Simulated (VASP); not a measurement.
# SiCl (R-3m) in VASP: single point with PBE

Aim: the single point of SiCl with PBE.

Everything below comes from runs of VASP 6.6.1. Logs are shortened: lines on timing, memory, paths and dates and some standing lists are left out, and cuts for length are marked.

**1. The cell of the first run**

It takes space group R-3m (No. 166, trigonal). The conventional cell has a = 3.061 Å, b = 3.061 Å, c = 14.625 Å, α = 90.00°, β = 90.00°, γ = 120.00°. Si (site symmetry -3m) has 6 Cl at 3.01 Å and 6 Si at 3.06 Å within 4.0 Å. Within 4.0 Å of Cl (site symmetry -3m) lie 6 Si at 3.01 Å and 6 Cl at 3.06 Å.

**2. Single point, PBE**

INCAR

```
SYSTEM = SiCl
  PREC = Accurate
  ENCUT = 500
  EDIFF = 1E-6
  ISMEAR = 0
  SIGMA = 0.1
  LREAL = .False.
  LASPH = .True.
  NELM = 120
  ALGO = Normal
  ISIF = 2
  LWAVE = .False.
  LCHARG = .False.
  GGA = PE
  NBANDS = 12
  GGA_COMPAT = .False.
```

KPOINTS

```
Automatic mesh
0
Gamma
  6 6 6
  0 0 0
```

POSCAR

```
SiCl
1.0
    1.5305686961      0.8836742487      4.8751447357
   -1.5305686961      0.8836742487      4.8751447357
    0.0000000000     -1.7673484974      4.8751447357
Si Cl
1 1
Direct
    0.0000000000      0.0000000000      0.0000000000
    0.5000000000      0.5000000000      0.5000000000
```

Potentials or basis: VASP PAW PBE potentials, release 64 (Si, Cl).

Command:

```bash
> cat potpaw_PBE.64/Si/POTCAR potpaw_PBE.64/Cl/POTCAR > POTCAR
> mpirun -np 1 vasp_std > vasp.out
```

OUTCAR:

```text
SYSTEM = SiCl
   PREC = Accurate
   ENCUT = 500
   EDIFF = 1E-6
   ISMEAR = 0
   LREAL = .False.
   LASPH = .True.
   NELM = 120
   ISIF = 2
   GGA = PE

 ion  position               nearest neighbor table
   1  0.000  0.000  0.000-
   2  0.500  0.500  0.500-

  LATTYP: Found a trigonal (rhomboedric) cell.
 ALAT       =     5.1856105624
 COS(alpha) =     0.8257648184

  Lattice vectors:

 A1 = (   1.5305686961,   0.8836742487,   4.8751447357)
 A2 = (  -1.5305686961,   0.8836742487,   4.8751447357)
 A3 = (   0.0000000000,  -1.7673484974,   4.8751447357)

Analysis of symmetry for initial positions (statically):
=====================================================================
 Subroutine PRICEL returns:
 Original cell was already a primitive cell.

 Routine SETGRP: Setting up the symmetry group for a
 trigonal (rhombohedral) supercell.

 Subroutine GETGRP returns: Found 12 space group operations
 (whereof 12 operations were pure point group operations)
 out of a pool of 12 trial point group operations.

The static configuration has the point symmetry D_3d.

Analysis of symmetry for dynamics (positions and initial velocities):
=====================================================================
 Subroutine PRICEL returns:
 Original cell was already a primitive cell.

 Routine SETGRP: Setting up the symmetry group for a
 trigonal (rhombohedral) supercell.

 Subroutine GETGRP returns: Found 12 space group operations
 (whereof 12 operations were pure point group operations)
 out of a pool of 12 trial point group operations.

The dynamic configuration has the point symmetry D_3d.

 Subroutine INISYM returns: Found 12 space group operations
 (whereof 12 operations are pure point group operations),
 and found     1 'primitive' translations

----------------------------------------------------------------------------------------

                                     Primitive cell

  volume of cell :      39.5625

  direct lattice vectors                    reciprocal lattice vectors
     1.530568696  0.883674249  4.875144736     0.326675961  0.188606454  0.068374038
    -1.530568696  0.883674249  4.875144736    -0.326675961  0.188606454  0.068374038
     0.000000000 -1.767348497  4.875144736     0.000000000 -0.377212908  0.068374038

  length of vectors
     5.185610562  5.185610562  5.185610562     0.383359606  0.383359606  0.383359606

  position of ions in fractional coordinates (direct lattice)
     0.000000000  0.000000000  0.000000000
     0.500000000  0.500000000  0.500000000

  ion indices of the primitive-cell ions
   primitive index   ion index
                 1           1
                 2           2

----------------------------------------------------------------------------------------

 KPOINTS: Automatic mesh

Automatic generation of k-mesh.
 Grid dimensions read from file:
 generate k-points for:    6    6    6

 Generating k-lattice:

  Cartesian coordinates                     Fractional coordinates (reciprocal lattice)
     0.054445994  0.031434409  0.011395673     0.166666667 -0.000000000  0.000000000
    -0.054445994  0.031434409  0.011395673    -0.000000000  0.166666667  0.000000000
     0.000000000 -0.062868818  0.011395673     0.000000000  0.000000000  0.166666667

  Length of vectors
     0.063893268  0.063893268  0.063893268

  Shift w.r.t. Gamma in fractional coordinates (k-lattice)
     0.000000000  0.000000000  0.000000000

 Subroutine IBZKPT returns following result:
 ===========================================

 Found     32 irreducible k-points:

 Following reciprocal coordinates:
            Coordinates               Weight
  0.000000  0.000000  0.000000      1.000000
  0.166667  0.000000 -0.000000      6.000000
  0.333333 -0.000000  0.000000      6.000000
  0.500000  0.000000  0.000000      3.000000
  0.166667  0.166667  0.000000      6.000000
  0.333333  0.166667  0.000000     12.000000
[... 16 lines left out ...]
  0.500000  0.500000  0.166667      6.000000
 -0.333333  0.500000  0.166667     12.000000
 [... further k-points ...]
   k-points           NKPTS =     32   k-points in BZ     NKDIM =     32   number of bands    NBANDS=     12
   number of dos      NEDOS =    301   number of ions     NIONS =      2
   total plane-waves  NPLWV =  64000
   dimension x,y,z NGX =    40 NGY =   40 NGZ =   40
   dimension x,y,z NGXF=    80 NGYF=   80 NGZF=   80
   ions per type =               1   1
   NGX,Y,Z   is equivalent  to a cutoff of  12.82, 12.82, 12.82 a.u.
   NGXF,Y,Z  is equivalent  to a cutoff of  25.65, 25.65, 25.65 a.u.
 SYSTEM =  SiCl
   PREC   = accura    normal or accurate (medium, high low for compatibility)
   ISTART =      0    job   : 0-new  1-cont  2-samecut
   ICHARG =      2    charge: 1-file 2-atom 10-const
   ISPIN  =      1    spin polarized calculation?
   LNONCOLLINEAR =      F non collinear calculations
   LSORBIT =      F    spin-orbit coupling
   LASPH  =      T    aspherical Exc in radial PAW
   ENCUT  =  500.0 eV  36.75 Ry    6.06 a.u.   9.45  9.45  9.45*2*pi/ulx,y,z
   NELM   =    120;   NELMIN=  2; NELMDL= -5     # of ELM steps
   EDIFF  = 0.1E-05   stopping-criterion for ELM
   LREAL  =      F    real-space projection
   EDIFFG = 0.1E-04   stopping-criterion for IOM
   NSW    =      0    number of steps for IOM
   IBRION =     -1    ionic relax: 0-MD 1-quasi-New 2-CG
   NFREE  =      0    steps in history (QN), initial steepest desc. (CG)
   ISIF   =      2    stress and relaxation
   ISYM   =      2    0-nonsym 1-usesym 2-fastsym
   POTIM  = 0.5000    time-step for ionic-motion
   TEBEG  =    0.0;   TEEND  =   0.0 temperature during run
   PSTRESS=    0.0 pullay stress
   NELECT =      11.0000    total number of electrons
   NUPDOWN=      -1.0000    fix difference up-down
   EMIN   =  10.00;   EMAX   =-10.00  energy-range for DOS
   EFERMI =   0.00;   METHOD = LEGACY
   ISMEAR =     0;   SIGMA  =   0.10  broadening in eV -4-tet -1-fermi 0-gaus
   EFERMI_NEDOS =   21; number of points for ismear=-14 and -15
   IALGO  =     38    algorithm
   IMIX   =      4    mixing-type and parameters
     AMIX     =   0.40;   BMIX     =  1.00
     AMIX_MAG =   1.60;   BMIX_MAG =  1.00
  volume/ion in A,a.u.               =      19.78       133.49
  Fermi-wavevector in a.u.,A,eV,Ry     =   1.068508  2.019187 15.533900  1.141709
  Thomas-Fermi vector in A             =   2.204158
   LORBIT       =      0    0 simple, 1 ext, 2 COOP (PROOUT), +10 PAW based schemes
   GGA     = PE    functional components
   LHFCALC =     F    Hartree Fock is set to
   AEXX    =    0.0000 exact exchange contribution
   IVDW    =     0    specifies the selected vdW correction
   LEPSILON=     F    determine dielectric tensor
   LRPA    =     F    only Hartree local field effects (RPA)
 non-spin polarized calculation
 Gauss-broadening in eV      SIGMA  =   0.10
  energy-cutoff  :      500.00
  volume of cell :       39.56
 maximum number of plane-waves:      1020
 NGX is ok and might be reduce to    40

 number of electron      10.9999999 magnetization

 Free energy of the ion-electron system (eV)
  ---------------------------------------------------
  ext. energy  EPLUGINS =         0.00000000
  ---------------------------------------------------
  free energy    TOTEN  =        -6.38096888 eV

  energy without entropy =       -6.37294877  energy(sigma->0) =       -6.37695882

 E-fermi :   4.9469     XC(G=0):  -9.9096

 val. band max:        4.9358346562   @ k =   0.0000   0.0000   0.0000
 cond. band min:       4.9710663340   @ k =  -0.3333   0.3333   0.0000
 fundamental gap:      0.0352316777
 Fermi energy:         4.9469145657

 k-point     1 :       0.0000    0.0000    0.0000
  band No.  band energies     occupation
      1     -10.7276      2.00000
      2      -3.7257      2.00000
      3      -0.5970      2.00000
      4       4.9358      1.12451
      5       4.9358      1.12451
      6       8.9190      0.00000
      7      11.9255      0.00000
      8      11.9255      0.00000
      9      13.1461      0.00000
     10      15.6588      0.00000
     11      15.6588      0.00000
     12      17.2721      0.00000

 k-point     2 :       0.1667    0.0000   -0.0000
  band No.  band energies     occupation
      1     -10.4091      2.00000
      2      -3.3233      2.00000
      3      -0.0834      2.00000
      4       3.5001      2.00000
      5       4.6215      2.00000
      6       8.2825      0.00000
      7       9.1137      0.00000
      8      10.6812      0.00000
      9      13.7560      0.00000
     10      15.5799      0.00000
     11      15.8077      0.00000
     12      17.6706      0.00000

 k-point     3 :       0.3333   -0.0000    0.0000
  band No.  band energies     occupation
      1      -9.6546      2.00000
      2      -2.2722      2.00000
      3       1.0017      2.00000
      4       1.6050      2.00000
      5       4.0770      2.00000
      6       4.8352      1.88573
      7       7.3610      0.00000
      8       9.3151      0.00000
      9      12.5409      0.00000
     10      14.4054      0.00000
     11      15.3901      0.00000
     12      18.9245      0.00000

 k-point     4 :       0.5000    0.0000    0.0000
  band No.  band energies     occupation
      1      -9.1873      2.00000
      2      -1.6815      2.00000
      3       1.0276      2.00000
      4       1.8832      2.00000
      5       3.0038      2.00000
      6       3.8364      2.00000
      7       6.2108      0.00000
      8       8.8243      0.00000
      9      12.1452      0.00000
     10      13.5128      0.00000
     11      14.8475      0.00000
     12      18.7436      0.00000

 k-point     5 :       0.1667    0.1667    0.0000
  band No.  band energies     occupation
      1     -10.3981      2.00000
      2      -3.4726      2.00000
      3       0.1571      2.00000
      4       3.5324      2.00000
      5       4.5938      2.00000
      6       7.9983      0.00000
      7       9.1582      0.00000
      8      10.8703      0.00000
      9      13.5606      0.00000
     10      15.6003      0.00000
     11      16.1655      0.00000
     12      17.4673      0.00000
[... 228 lines left out ...]
      1      -9.1823      2.00000
      2      -1.5271      2.00000
      3       0.2578      2.00000
      4       2.1693      2.00000
      5       3.1807      2.00000
      6       4.3309      2.00000
      7       6.6194      0.00000
      8       7.6367      0.00000
      9      12.5884      0.00000
     10      14.2153      0.00000
     11      14.8888      0.00000
     12      17.0842      0.00000

 k-point    22 :      -0.1667    0.3333    0.1667
  band No.  band energies     occupation
      1      -9.2091      2.00000
      2      -1.2323      2.00000
      3       0.9003      2.00000
      4       1.4709      2.00000
      5       2.7568      2.00000
      6       3.7975      2.00000
      7       6.4573      0.00000
      8       8.3009      0.00000
      9      13.1859      0.00000
     10      14.7187      0.00000
     11      15.2860      0.00000
     12      17.4758      0.00000

 k-point    23 :       0.5000    0.5000    0.1667
  band No.  band energies     occupation
      1      -9.5940      2.00000
      2      -2.8309      2.00000
      3       0.7487      2.00000
      4       2.5769      2.00000
      5       3.9848      2.00000
      6       5.3872      0.00000
      7       7.7184      0.00000
      8       9.8459      0.00000
      9      11.8157      0.00000
     10      12.6814      0.00000
     11      15.9007      0.00000
     12      16.6856      0.00000

 k-point    24 :      -0.3333    0.5000    0.1667
  band No.  band energies     occupation
      1      -9.1782      2.00000
      2      -1.3952      2.00000
      3       0.1487      2.00000
      4       1.6915      2.00000
      5       2.9793      2.00000
      6       4.9945      0.50068
      7       6.7818      0.00000
      8       8.3445      0.00000
      9      11.6541      0.00000
     10      14.0429      0.00000
     11      14.3895      0.00000
     12      17.2769      0.00000

 [... further k-points ...]

------------------------ aborting loop because EDIFF is reached ----------------------------------------

  FORCE on cell =-STRESS in cart. coord.  units (eV):
  Direction    XX          YY          ZZ          XY          YZ          ZX
  --------------------------------------------------------------------------------------
  -------------------------------------------------------------------------------------
  Total        0.4982377      0.4982377     -3.0381722     -0.0000000      0.0000000      0.0000000
  in kB       20.1773164     20.1773164   -123.0379748     -0.0000000      0.0000000      0.0000000
  external PRESSURE =     -27.5611140 kB  Pullay stress =       0.0000000 kB

 VOLUME and BASIS-vectors are now :
 -----------------------------------------------------------------------------
  energy-cutoff  :      500.00
  volume of cell :       39.56
      direct lattice vectors                 reciprocal lattice vectors
     1.530568696  0.883674249  4.875144736     0.326675961  0.188606454  0.068374038
    -1.530568696  0.883674249  4.875144736    -0.326675961  0.188606454  0.068374038
     0.000000000 -1.767348497  4.875144736     0.000000000 -0.377212908  0.068374038

 POSITION                                       TOTAL-FORCE (eV/Angst)
 -----------------------------------------------------------------------------------
      0.00000      0.00000      0.00000         0.000000      0.000000     -0.000000
      0.00000      0.00000      7.31272         0.000000     -0.000000      0.000000
 -----------------------------------------------------------------------------------
    total drift:                               -0.000000      0.000000      0.000000

  FREE ENERGIE OF THE ION-ELECTRON SYSTEM (eV)
  ---------------------------------------------------
  free  energy   TOTEN  =        -6.3809688789 eV

  energy  without entropy=       -6.3729487655  energy(sigma->0) =       -6.37695882
```

Wall time 35 s (1 thread of Intel Xeon 8481C, shared host); peak memory 0.22 GiB.

What came out:

```
Free energy            : -6.3810 eV
Pressure               : -2.8 GPa
Band gap on the k mesh : zero (an odd number of electrons rules out a gap without spin polarisation)
```

Levels at points of the mesh, in eV from the Fermi level:
```
           k point  band 2  band 3  band 4  band 5  band 6  band 7  band 8  band 9
(0.00, 0.00, 0.00)   -8.67   -5.54   -0.01   -0.01    3.97    6.98    6.98    8.20
(0.50, 0.00, 0.00)   -6.63   -3.92   -3.06   -1.94   -1.11    1.26    3.88    7.20
(0.50, 0.50, 0.00)   -5.43   -5.38   -4.65   -1.23   -0.19    4.07    4.53    5.69
(0.50, 0.50, 0.50)  -10.03   -1.85   -0.02   -0.02    0.14    6.69    6.69    9.63
```

Caveat: the k points lie up to 0.40 Å⁻¹ apart, too coarse for converged energies and pressures of a metal; an odd number of electrons without spin polarisation forces a metal; a magnetic or distorted state may lie lower.

The gap in the log of VASP goes by the Fermi energy; the results here count the filled bands.